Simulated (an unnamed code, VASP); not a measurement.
# One calculation of Mn3Si, two programs

```xyz
4
Lattice="0.0000 2.7823 2.7823 2.7823 0.0000 2.7823 2.7823 2.7823 0.0000" Properties=species:S:1:pos:R:3 pbc="T T T"
Mn    2.7823    2.7823    2.7823
Mn    1.3911    1.3911    1.3911
Mn    4.1734    4.1734    4.1734
Si    0.0000    0.0000    0.0000
```

Alike in both runs: functional PBEsol; k mesh 14 × 14 × 14; occupations gaussian, width 0.1 eV; collinear spin.

The unnamed code relaxed the structure, and its values are those at the end. VASP's run is a single point on that final structure, the one shown.

|  | VASP | unnamed code |
| --- | --- | --- |
| version | VASP 6.6.1 | unnamed code |
| potentials or method | VASP PAW PBE potentials, release 64 (Mn_pv, Si), cutoff 520 eV | scalar-relativistic, plane waves, PAW |
| valence electrons in the cell | 43 | 49 |

```csv
,VASP,unnamed code,unnamed code less VASP
gap on the k mesh at the Fermi level (eV),none,none,-
pressure (GPa),0.2,0.0,-0.29
net moment per atom (μB),0.27,0.27,+0.001
size of the moment on the site where the two differ most (μB),2.24,2.15,-0.092
```

VASP's potentials were made for PBE, not for PBEsol. Site moments also hang on the region over which each program counts them. A gap of «none» marks a metal or a gap that the smearing closes. The functional is the same, so the differences come from potentials, cutoffs and numerics. VASP's potentials hold 43 valence electrons a cell and the unnamed code's 49, so a difference there can come from the potentials and not from the codes.

Cost of the runs:

- unnamed code: 34 s of wall time on 1 thread of an Intel Xeon 6975P-C (Granite Rapids), started by `dft run input.yaml --threads 1 --pin off --max-ram 2560MiB --backend cpu --events-out ev --progress --plain --runs-dir out`.

Each time is that of a single run on a host shared with other jobs, which can slow it. The unnamed code's time covers its whole relaxation, of 3 steps. The unnamed code was a development build.
